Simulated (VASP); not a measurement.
## InP: single point with PBE+D3(BJ)

System: InP, a slab with vacuum.

```xyz
2
Lattice="3.9400 0.0000 0.0000 -1.9700 3.4121 0.0000 0.0000 0.0000 28.0000" Properties=species:S:1:pos:R:3 pbc="T T T"
In    0.0000    2.2748   14.4285
P     1.9700    1.1374   13.5715
```

```json
{
 "Program": "VASP 6.6.1",
 "Task": "single point",
 "Functional": "PBE",
 "Dispersion": "D3(BJ)",
 "Potentials or basis": "VASP PAW PBE potentials, release 64 (In_d, P)",
 "Cutoff": "400 eV",
 "k mesh": "9 × 9 × 1",
 "Occupations": "gaussian, width 0.02 eV",
 "Spin": "no spin polarisation",
 "Dipole correction": "yes",
 "Further INCAR settings": "ALGO = Normal; EDIFF = 1e-06; NBANDS = 16; NELMDL = -8"
}
```

The largest force is 0.302 eV/Å, the band gap on the k mesh is 1.03 eV (least direct gap 1.30 eV) and the dispersion energy per atom is -0.149 eV.

Forces in eV/Å, atoms in the order of the input:
```
In   0.000  0.000 -0.302
P    0.000  0.000  0.302
```

Levels at points of the mesh, in eV from the valence-band top:
```
           k point  band 7  band 8  band 9  band 10  band 11  band 12
(0.00, 0.00, 0.00)   -3.37    0.00    0.00     1.30     2.80     3.58
```

Wall time 95 s on 1 thread of Intel Xeon 8481C, on a shared host, peak memory 0.4 GiB.

Caveat: spin-orbit coupling is left out, which moves the levels of the heavy elements.
